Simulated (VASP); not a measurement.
Wanted: the native input for a VASP 6.6.1 run.

* Task: single point
* Functional: LDA
* Potentials or basis: VASP PAW LDA potentials, release 64 (As, Pt)
* Cutoff: 500 eV
* k mesh: 6 × 6 × 6
* Occupations: gaussian, width 0.02 eV
* Spin: no spin polarisation
* Dipole correction: no
* Further INCAR settings: ALGO = Normal; EDIFF = 1e-06; NBANDS = 52

The structure of As2Pt lies in POSCAR:

```
As2Pt
1.0
    5.9435651354      0.0000000000      0.0000000000
    0.0000000000      5.9435651354      0.0000000000
    0.0000000000      0.0000000000      5.9435651354
As Pt
8 4
Direct
    0.3831290744      0.3831290744      0.3831290744
    0.1168709256      0.6168709256      0.8831290744
    0.8831290744      0.1168709256      0.6168709256
    0.6168709256      0.8831290744      0.1168709256
    0.6168709256      0.6168709256      0.6168709256
    0.8831290744      0.3831290744      0.1168709256
    0.1168709256      0.8831290744      0.3831290744
    0.3831290744      0.1168709256      0.8831290744
    0.0000000000      0.0000000000      0.0000000000
    0.5000000000      0.0000000000      0.5000000000
    0.5000000000      0.5000000000      0.0000000000
    0.0000000000      0.5000000000      0.5000000000
```

One way to write it, as run:

INCAR

```
  PREC = Accurate
  ENCUT = 500
  EDIFF = 1E-6
  ISMEAR = 0
  SIGMA = 0.02
  LREAL = False
  LASPH = True
  NELM = 120
  ALGO = Normal
  ISIF = 2
  LWAVE = False
  LCHARG = False
  NBANDS = 52
  GGA_COMPAT = False
```

KPOINTS

```
regular mesh
0
Gamma
  6 6 6
```

Potentials or basis: VASP PAW LDA potentials, release 64 (As, Pt).

Command:

```sh
$ cat potpaw_LDA.64/As/POTCAR potpaw_LDA.64/Pt/POTCAR > POTCAR
$ mpirun -np 1 vasp_std > vasp.out
```

It gave:

The pressure is 0.6 GPa, the largest force is 0.033 eV/Å and the band gap on the k mesh is 0.31 eV (least direct gap 1.06 eV).

Caveat: spin-orbit coupling is left out, which moves the levels of the heavy elements.

Run time: 3.5 min on 1 thread of Oxide Virtual Turin-like Processor, on a shared host, peak memory 0.34 GiB.
